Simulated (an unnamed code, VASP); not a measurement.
Two plane-wave programs on Si

The input INCAR:

```
SYSTEM = Si
  PREC = Accurate
  ENCUT = 600
  EDIFF = 1E-6
  ISMEAR = 0
  SIGMA = 0.1
  LREAL = .FALSE.
  LASPH = .TRUE.
  NELM = 60
  ALGO = Normal
  ISIF = 3
  LWAVE = .FALSE.
  LCHARG = .FALSE.
  GGA = PE
  IBRION = 2
  NSW = 90
  EDIFFG = -0.04
```

Contents of KPOINTS:

```
regular mesh
0
G
  6 4 2
  0 0 0
```

File POSCAR:

```
Si
1.0
    3.6020586100      0.0000000000      0.0000000000
    0.0000000000      5.9867165500      0.0000000000
    0.0000000000      0.0000000000     10.1666553900
Si
12
Direct
    0.8842754200      0.3179978700      0.2012293300
    0.3842754200      0.1820021300      0.2987706700
    0.6157245800      0.8179978700      0.2987706700
    0.1157245800      0.6820021300      0.2012293300
    0.1157245800      0.6820021300      0.7987706700
    0.6157245800      0.8179978700      0.7012293300
    0.3842754200      0.1820021300      0.7012293300
    0.8842754200      0.3179978700      0.7987706700
    0.7474270600      0.8809678000      0.5000000000
    0.2474270600      0.6190322000      0.0000000000
    0.7525729400      0.3809678000      0.0000000000
    0.2525729400      0.1190322000      0.5000000000
```

Input for the unnamed code:

```yaml
crystal:
  lattice:
    - [3.60205861, 0.0, 0.0]
    - [0.0, 5.98671655, 0.0]
    - [0.0, 0.0, 10.16665539]
  atoms:
    - { symbol: Si, position: [0.88427542, 0.31799787, 0.20122933] }
    - { symbol: Si, position: [0.38427542, 0.18200213, 0.29877067] }
    - { symbol: Si, position: [0.61572458, 0.81799787, 0.29877067] }
    - { symbol: Si, position: [0.11572458, 0.68200213, 0.20122933] }
    - { symbol: Si, position: [0.11572458, 0.68200213, 0.79877067] }
    - { symbol: Si, position: [0.61572458, 0.81799787, 0.70122933] }
    - { symbol: Si, position: [0.38427542, 0.18200213, 0.70122933] }
    - { symbol: Si, position: [0.88427542, 0.31799787, 0.79877067] }
    - { symbol: Si, position: [0.74742706, 0.8809678, 0.5] }
    - { symbol: Si, position: [0.24742706, 0.6190322, 0.0] }
    - { symbol: Si, position: [0.75257294, 0.3809678, 0.0] }
    - { symbol: Si, position: [0.25257294, 0.1190322, 0.5] }
basis:
  ecutwfc: 420
kpoints:
  mp_grid: { grid: [6, 4, 2] }
hamiltonian:
  xc: pbe
scf:
  occupations: { method: gaussian, width: 0.1 }
  lower_state_search: "off"
output:
  forces: true
  stress: true
  eigenvalues: true
relax:
  adjacent_minimum: "off"
  f_tol: 0.04
  max_steps: 70
  cell: { stress_tol: 0.4 }
```

Alike in both runs: task relaxation of cell and atoms; functional PBE; k mesh 6 × 4 × 2; occupations gaussian, width 0.1 eV; no spin polarisation.

|  | VASP | unnamed code |
| --- | --- | --- |
| version | VASP 6.6.1 | unnamed code |
| potentials or method | VASP PAW PBE potentials, release 64 (Si), cutoff 600 eV | scalar-relativistic, plane waves, PAW |
| valence electrons in the cell | 48 | 48 |

|  | VASP | unnamed code | unnamed code less VASP |
| --- | --- | --- | --- |
| gap on the k mesh at the Fermi level, each at its own relaxed structure (eV) | none | none | - |
| relaxed volume (Å³/atom) | 23.22 | 23.15 | -0.073 |
| relaxed length of the cell vector where the two differ most in proportion (Å) | 6.752 | 6.724 | -0.0276 |

A gap of «none» marks a metal or a gap that the smearing closes.

Noted on VASP's run: the volume moved by over 15 %.

How long it took:

|  | unnamed code | VASP |
| --- | --- | --- |
| wall time | 86 s | not given |
| run on | 1 thread | 1 core |
| processor | Arm Neoverse V1 | AMD EPYC 9R45 (Zen 5) |
| launch command | `dft run input.yaml --threads 1 --pin off --max-ram 2560MiB --backend cpu --events-out ev --progress --plain --runs-dir out` | `mpirun -np 1 vasp_std > vasp.out` |

Each run was timed once on a host shared with other jobs, which can slow it. The unnamed code's time covers its whole relaxation, of 6 steps. The unnamed code was a development build.
